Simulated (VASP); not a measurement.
# TiRe in VASP: a series of runs, part 2 of 2

VASP 6.6.1. Earlier steps stand in the parts before.

## (3) Single point, LDA

File INCAR:

```
SYSTEM = TiRe
PREC = Accurate
ENCUT = 600
EDIFF = 1E-6
ISMEAR = -1
SIGMA = 0.05
LREAL = .FALSE.
LASPH = .TRUE.
NELM = 120
ALGO = Normal
ISIF = 2
LWAVE = .FALSE.
LCHARG = .TRUE.
LELF = .TRUE.
LVHAR = .TRUE.
NBANDS = 16
GGA_COMPAT = .FALSE.
```

File KPOINTS:

```
Automatic mesh
0
G
  4 4 4
  0 0 0
```

File POSCAR:

```
TiRe
1.0
    3.1180000000      0.0000000000      0.0000000000
    0.0000000000      3.1180000000      0.0000000000
    0.0000000000      0.0000000000      3.1180000000
Ti Re
1 1
Direct
    0.5000000000      0.5000000000      0.5000000000
    0.0000000000      0.0000000000      0.0000000000
```

Potentials or basis: VASP PAW LDA potentials, release 64 (Ti_sv, Re).

The run is started by

```sh
$ cat potpaw_LDA.64/Ti_sv/POTCAR potpaw_LDA.64/Re/POTCAR > POTCAR
$ mpirun -np 1 vasp_std > vasp.out
```

OUTCAR:

```text
SYSTEM = TiRe
   PREC = Accurate
   ENCUT = 600
   EDIFF = 1E-6
   ISMEAR = -1
   LREAL = .FALSE.
   LASPH = .TRUE.
   NELM = 120
   ISIF = 2

 ion  position               nearest neighbor table
   1  0.500  0.500  0.500-   2 2.70   2 2.70   2 2.70   2 2.70   2 2.70   2 2.70   2 2.70   2 2.70

   2  0.000  0.000  0.000-   1 2.70   1 2.70   1 2.70   1 2.70   1 2.70   1 2.70   1 2.70   1 2.70

  LATTYP: Found a simple cubic cell.
 ALAT       =     3.1180000000

  Lattice vectors:

 A1 = (   3.1180000000,   0.0000000000,   0.0000000000)
 A2 = (   0.0000000000,   3.1180000000,   0.0000000000)
 A3 = (   0.0000000000,   0.0000000000,   3.1180000000)

Analysis of symmetry for initial positions (statically):
=====================================================================
 Subroutine PRICEL returns:
 Original cell was already a primitive cell.

 Routine SETGRP: Setting up the symmetry group for a
 simple cubic supercell.

 Subroutine GETGRP returns: Found 48 space group operations
 (whereof 48 operations were pure point group operations)
 out of a pool of 48 trial point group operations.

The static configuration has the point symmetry O_h .
[... 145 lines left out ...]

 E-fermi :   8.1580     XC(G=0): -13.0920

 val. band max:        7.9618328277   @ k =   0.0000   0.0000   0.0000
 cond. band min:       8.2077753762   @ k =   0.2500   0.2500   0.0000
 fundamental gap:      0.2459425485
 Fermi energy:         8.1579637096

 k-point     1 :       0.0000    0.0000    0.0000
  band No.  band energies     occupation
      1     -47.3906      2.00000
      2     -23.9434      2.00000
      3     -23.9434      2.00000
      4     -23.9434      2.00000
      5       0.4436      2.00000
      6       3.8416      2.00000
[... 167 lines left out ...]
      3     -24.1256      2.00000
      4     -24.1256      2.00000
      5       5.5131      2.00000
      6       5.5131      2.00000
[... 8 lines left out ...]
     15      15.7791      0.00000
     16      18.4297      0.00000

------------------------ aborting loop because EDIFF is reached ----------------------------------------

  FORCE on cell =-STRESS in cart. coord.  units (eV):
  Direction    XX          YY          ZZ          XY          YZ          ZX
  --------------------------------------------------------------------------------------
  -------------------------------------------------------------------------------------
  Total       -2.5531447     -2.5531447     -2.5531447      0.0000000     -0.0000000     -0.0000000
  in kB     -134.9452754   -134.9452754   -134.9452754      0.0000000     -0.0000000     -0.0000000
  external PRESSURE =    -134.9452754 kB  Pullay stress =       0.0000000 kB

 VOLUME and BASIS-vectors are now :
 -----------------------------------------------------------------------------
  energy-cutoff  :      600.00
  volume of cell :       30.31
      direct lattice vectors                 reciprocal lattice vectors
     3.118000000  0.000000000  0.000000000     0.320718409  0.000000000  0.000000000
     0.000000000  3.118000000  0.000000000     0.000000000  0.320718409  0.000000000
     0.000000000  0.000000000  3.118000000     0.000000000  0.000000000  0.320718409

 POSITION                                       TOTAL-FORCE (eV/Angst)
 -----------------------------------------------------------------------------------
      1.55900      1.55900      1.55900         0.000000      0.000000      0.000000
      0.00000      0.00000      0.00000         0.000000      0.000000      0.000000
 -----------------------------------------------------------------------------------
    total drift:                                0.000000      0.000000      0.000000

  FREE ENERGIE OF THE ION-ELECTRON SYSTEM (eV)
  ---------------------------------------------------
  free  energy   TOTEN  =       -23.1552827012 eV

  energy  without entropy=      -23.1376395154  energy(sigma->0) =      -23.14646111
```

OSZICAR:

```text
N       E                     dE             d eps       ncg     rms          rms(c)
DAV:   1     0.174916662654E+03    0.17492E+03   -0.10206E+04   352   0.148E+03
DAV:   2    -0.825220213030E+01   -0.18317E+03   -0.17336E+03   432   0.468E+02
DAV:   3    -0.241023579158E+02   -0.15850E+02   -0.15526E+02   520   0.104E+02
DAV:   4    -0.249653085462E+02   -0.86295E+00   -0.85607E+00   416   0.202E+01
DAV:   5    -0.250275186914E+02   -0.62210E-01   -0.62188E-01   520   0.596E+00    0.260E+01
DAV:   6    -0.237973690399E+02    0.12301E+01   -0.85981E+00   416   0.299E+01    0.142E+01
DAV:   7    -0.235329595522E+02    0.26441E+00   -0.50949E+00   552   0.250E+01    0.501E+00
DAV:   8    -0.231585327424E+02    0.37443E+00   -0.13788E+00   520   0.115E+01    0.153E+00
DAV:   9    -0.231552174946E+02    0.33152E-02   -0.63122E-02   472   0.325E+00    0.623E-01
DAV:  10    -0.231551961585E+02    0.21336E-04   -0.46305E-03   544   0.727E-01    0.982E-02
DAV:  11    -0.231553135546E+02   -0.11740E-03   -0.21593E-04   408   0.130E-01    0.542E-02
DAV:  12    -0.231552832629E+02    0.30292E-04   -0.10077E-04   520   0.110E-01    0.140E-02
DAV:  13    -0.231552827012E+02    0.56168E-06   -0.29691E-06   376   0.150E-02
   1 F= -.23155283E+02 E0= -.23146461E+02  d E =-.176432E-01
```

stdout:

```text
POSCAR found type information on POSCAR TiRe
 POSCAR found :  2 types and       2 ions
 scaLAPACK will be used
 LDA part: xc-table for (Slater(with rela. corr.)+CA(PZ))
 , standard interpolation
 POSCAR, INCAR and KPOINTS ok, starting setup
 FFT: planning ... GRIDC
 FFT: planning ... GRID_SOFT
 FFT: planning ... GRID
 WAVECAR not read
 entering main loop
```

It took 4.9 s on 1 thread of Intel Xeon (Emerald Rapids), shared host; peak memory 0.14 GiB.

Results:

```
Free energy            : -23.1553 eV
Pressure               : -13.5 GPa
Band gap on the k mesh : zero (an odd number of electrons rules out a gap without spin polarisation)
```

Levels at points of the mesh, in eV from the Fermi level:
```tsv
k point	band 8	band 9	band 10	band 11	band 12	band 13
(0.00, 0.00, 0.00)	-0.20	-0.20	-0.20	2.71	2.71	4.59
(0.50, 0.00, 0.00)	-0.40	-0.40	-0.24	1.31	1.31	1.32
(0.50, 0.50, 0.00)	-2.13	1.57	1.57	2.26	2.72	2.90
(0.50, 0.50, 0.50)	-0.79	-0.79	-0.79	2.85	2.85	3.57
```

Caveat: the k points lie up to 0.50 Å⁻¹ apart, too coarse for converged energies and pressures of a metal; spin-orbit coupling is left out, which moves the levels of the heavy elements.

The gap in the log of VASP goes by the Fermi energy; the results here count the filled bands.